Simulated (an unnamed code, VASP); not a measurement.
TiSi in VASP and in the unnamed code

The input INCAR:

```
PREC = Accurate ; ENCUT = 520
EDIFF = 1E-6 ; ISMEAR = 0
SIGMA = 0.1 ; LREAL = False
LASPH = True ; NELM = 100
ALGO = Normal ; ISIF = 2
LWAVE = False ; LCHARG = False
GGA = PS ; NBANDS = 15
```

Contents of KPOINTS:

```
regular mesh
0
Gamma
  1 1 1
```

The input POSCAR:

```
TiSi
1.0
    1.8095908619     -2.0951344723     -0.0054632412
    1.8308888469      2.1134006668     -0.0030200312
   -0.0088839883      0.0021943956      3.7788288131
Ti Si
1 1
Direct
    0.4914330599      0.5029933751     -0.0152611325
   -0.0332980432     -0.0074852665      0.4997889997
```

Input for the unnamed code:

```yaml
crystal:
  lattice:
    - [1.8095908619, -2.0951344723, -0.0054632412]
    - [1.8308888469, 2.1134006668, -0.0030200312]
    - [-0.0088839883, 0.0021943956, 3.7788288131]
  atoms:
    - { symbol: Ti, position: [0.4914330599, 0.5029933751, -0.0152611325] }
    - { symbol: Si, position: [-0.0332980432, -0.0074852665, 0.4997889997] }
basis:
  ecutwfc: 420
kpoints:
  mp_grid: { grid: [1, 1, 1] }
hamiltonian:
  xc: pbesol
scf:
  occupations: { method: gaussian, width: 0.1 }
output:
  forces: true
  stress: true
  eigenvalues: true
```

Change from the starting cell: kmesh displaced: [1, 1, 1] Gamma-centred.

Alike in both runs: task single point; functional PBEsol; k mesh 1 × 1 × 1; occupations gaussian, width 0.1 eV; no spin polarisation.

|  | VASP | unnamed code |
| --- | --- | --- |
| version | VASP 6.6.1 | unnamed code |
| potentials or method | VASP PAW PBE potentials, release 64 (Ti_sv, Si), cutoff 520 eV | scalar-relativistic, plane waves, PAW |
| valence electrons in the cell | 16 | 16 |

|  | VASP | unnamed code | unnamed code less VASP |
| --- | --- | --- | --- |
| gap on the k mesh at the Fermi level (eV) | 2.40 | 2.44 | +0.042 |
| least direct gap on the mesh (eV) | 2.40 | 2.44 | +0.042 |
| pressure (GPa) | -13.1 | -12.7 | +0.35 |
| traceless stress, the component that is largest in VASP (GPa) | 118.32 | 117.65 | -0.674 |
| rms of the force components (eV/Å) | 0.446 | 0.447 | +0.0007 |

VASP's potentials were made for PBE, not for PBEsol. Atom by atom the forces differ by 0.005 eV/Å (rms over components).

The k mesh is coarse, so the values compare programs but aren't converged.
